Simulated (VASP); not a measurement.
Set up this calculation in VASP 6.6.1, as the native input.

* Task: single point
* Functional: PBE
* Potentials or basis: VASP PAW PBE potentials, release 64 (Sn_d, O)
* Cutoff: 520 eV
* k mesh: 12 × 12 × 4
* Occupations: gaussian, width 0.02 eV
* Spin: no spin polarisation
* Dipole correction: no
* Further INCAR settings: ALGO = Normal; EDIFF = 1e-06; NBANDS = 35

The structure of SnO2 lies in POSCAR:

```
SnO2
1.0
    3.0609555958      0.0000000000      0.0000000000
   -1.5304777979      2.6508653059      0.0000000000
    0.0000000000      0.0000000000     10.2749040026
Sn O
2 4
Direct
    0.3333333333      0.6666666667      0.6250100700
    0.6666666667      0.3333333333      0.1250100700
    0.6666666667      0.3333333333      0.7434041200
    0.3333333333      0.6666666667      0.2434041200
    0.0000000000      0.0000000000      0.0065878100
    0.0000000000      0.0000000000      0.5065878100
```

This cell differs from its parent crystal: S replaced by O, lengths x 0.866, strained.

These files were run (other wordings do the same):

INCAR

```
SYSTEM = SnO2
PREC = Accurate
ENCUT = 520
EDIFF = 1E-6
ISMEAR = 0
SIGMA = 0.02
LREAL = .False.
LASPH = .True.
NELM = 60
ALGO = Normal
ISIF = 2
LWAVE = .False.
LCHARG = .True.
GGA = PE
LELF = .True.
LVHAR = .True.
NBANDS = 35
```

KPOINTS

```
Automatic mesh
0
Gamma
  12 12 4
  0 0 0
```

Potentials or basis: VASP PAW PBE potentials, release 64 (Sn_d, O).

The run is started by

```sh
$ cat potpaw_PBE.64/Sn_d/POTCAR potpaw_PBE.64/O/POTCAR > POTCAR
$ mpirun -np 1 vasp_std > vasp.out
```

Results of the run:

```json
{
  "Pressure": "3.0 GPa",
  "Largest force": "1.821 eV/Å",
  "Band gap on the k mesh": "2.45 eV, indirect (least direct gap 2.54 eV)"
}
```

Caveat: the cell differs from its parent crystal (S replaced by O, lengths x 0.866, strained); spin-orbit coupling is left out, which moves the levels of the heavy elements; forces of over 1 eV/Å act on the atoms, so gaps and moduli don't describe the material at rest.

It took 2.2 min on 1 thread of AMD EPYC 7R13 Processor (Zen 3) (shared host), peak memory 0.25 GiB.
